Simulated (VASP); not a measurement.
Input of a VASP 6.6.1 run:

File INCAR:

```
PREC = Accurate
ENCUT = 520
EDIFF = 1E-6
ISMEAR = 0
SIGMA = 0.1
LREAL = False
LASPH = True
NELM = 150
ALGO = Normal
ISIF = 2
LWAVE = False
LCHARG = True
ISPIN = 2
MAGMOM = 1 1 1 0 0 0 0 0 0 0
LORBIT = 11
LMAXMIX = 4
GGA = PE
LELF = True
LVHAR = True
NBANDS = 54
```

The input KPOINTS:

```
Automatic mesh
0
Gamma
  2 2 4
```

The input POSCAR:

```
Pd3F7
1.0
    6.8881099362     -2.8264760867      0.0000000000
    6.8881099362      2.8264760867      0.0000000000
    0.0000000000      0.0000000000      4.0540533527
Pd F
3 7
Direct
    0.0000000000      0.0000000000      0.0000000000
    0.5000000000      0.0000000000      0.0000000000
    0.0000000000      0.5000000000      0.0000000000
    0.0000000000      0.0000000000      0.5000000000
    0.3544404025      0.8529461471      0.0000000000
    0.6455595975      0.1470538529      0.0000000000
    0.1470538529      0.6455595975      0.0000000000
    0.8529461471      0.3544404025      0.0000000000
    0.5000000000      0.0000000000      0.5000000000
    0.0000000000      0.5000000000      0.5000000000
```

Potentials or basis: VASP PAW PBE potentials, release 64 (Pd, F).

Command:

```bash
$ cat potpaw_PBE.64/Pd/POTCAR potpaw_PBE.64/F/POTCAR > POTCAR
$ mpirun -np 1 vasp_std > vasp.out
```

**Question.** Predict the net moment.

**Answer.** 0.25 μB per cell.

**Question.** Predict the pressure.

**Answer.** -0.2 GPa.

**Question.** Predict the site moments.

**Answer.** Pd +0.09, +0.04 (each value once); F +0.00, +0.01 (each value once) μB.

Forces on the atoms (eV/Å):
```
Pd   0.000  0.000  0.000
Pd   0.000  0.000  0.000
Pd   0.000  0.000  0.000
F    0.000  0.000  0.000
F    0.033 -0.025  0.000
F   -0.033  0.025  0.000
F   -0.033 -0.025  0.000
F    0.033  0.025  0.000
F    0.000  0.000  0.000
F    0.000  0.000  0.000
```

Caveat: the k points lie up to 0.60 Å⁻¹ apart.

The PBE single point behind this (10 atoms in its input) took 3.6 min on one MPI rank of Intel Xeon 6975P-C (Granite Rapids). The host was shared, so the time is rough.
